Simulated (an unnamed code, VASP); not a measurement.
# One calculation of CaO, two programs

POSCAR

```
CaO
1.0
    0.0000000000      2.5728442290      2.6067317416
    2.5728442290      0.0000000000      2.6067317416
    2.5728442290      2.5728442290      0.0000000000
Ca O
1 1
Direct
    0.0000000000      0.0000000000      0.0000000000
    0.2500000000      0.2500000000      0.2500000000
```

Contents of INCAR.step1:

```
ALGO = Normal
EDIFF = 1E-5
ENCUT = 520
GGA = PE
ISIF = 2
ISMEAR = 0
LASPH = True
LREAL = False
LWAVE = True
NBANDS = 15
NELM = 100
PREC = Accurate
SIGMA = 0.01
```

INCAR.step2

```
ALGO = Normal
EDIFF = 1E-6
ENCUT = 520
GGA = PE
HFSCREEN = 0.2079
ISIF = 2
ISMEAR = 0
ISTART = 1
LASPH = True
LCHARG = True
LELF = True
LHFCALC = True
LREAL = False
LVHAR = True
LWAVE = False
NBANDS = 15
NELM = 100
PREC = Accurate
PRECFOCK = Normal
SIGMA = 0.01
```

Contents of KPOINTS:

```
k-points
0
Gamma
  6 6 6
```

Input for the unnamed code:

```yaml
crystal:
  lattice:
    - [0.0, 2.572844229, 2.6067317416]
    - [2.572844229, 0.0, 2.6067317416]
    - [2.572844229, 2.572844229, 0.0]
  atoms:
    - { symbol: Ca, position: [0.0, 0.0, 0.0] }
    - { symbol: O, position: [0.25, 0.25, 0.25] }
kpoints:
  mp_grid: { grid: [6, 6, 6] }
  band_path:
    path:
      - [0.0, 0.0, 0.0]
      - [-0.5, -0.5, 0.0]
      - [-0.375, -0.375, 0.25]
      - [-0.375, 0.0, 0.375]
      - [0.0, 0.0, 0.5]
      - [-0.5, -0.25, 0.25]
      - [0.458333, -0.5, -0.041667]
    npoints: 1
hamiltonian:
  xc: hse06
scf:
  occupations: { method: fixed }
  n_extra_bands: 4
output:
  forces: true
  stress: true
  eigenvalues: true
```

Change from the starting cell: biaxial_xy strain -1.3%.

Alike in both runs: task single point; functional HSE06; k mesh 6 × 6 × 6; no spin polarisation.

|  | VASP | unnamed code |
| --- | --- | --- |
| version | VASP 6.6.1 | unnamed code |
| potentials or method | VASP PAW PBE potentials, release 64 (Ca_sv, O) | plane waves, PAW |
| plane-wave cutoff (eV) | 520 | 420 |
| occupations | gaussian, width 0.01 eV | fixed |
| valence electrons in the cell | 16 | 16 |

|  | VASP | unnamed code | unnamed code less VASP |
| --- | --- | --- | --- |
| gap on the k mesh at the Fermi level (eV) | 4.80 | 4.82 | +0.017 |
| pressure (GPa) | 2.9 | 2.3 | -0.64 |
| traceless stress, the component that is largest in VASP (GPa) | -0.13 | -0.14 | -0.012 |

The unnamed code's warnings: stress exchange threshold loose, stress scf threshold loose.

How long it took:

|  | unnamed code | VASP |
| --- | --- | --- |
| wall time | 72 s | not given |
| run on | 4 threads | 1 core |
| processor | not recorded | AMD EPYC 7R43 (Zen 3) |
| launch command | `dft run input.yaml --threads 4 --pin off --max-ram 3686MiB --backend cpu --events-out ev --progress --plain --runs-dir out` | `mpirun -np 1 vasp_std > vasp.out` |

Each time is that of a single run on a host shared with other jobs, which can slow it. A time includes anything else that the run computed. The unnamed code was a development build.
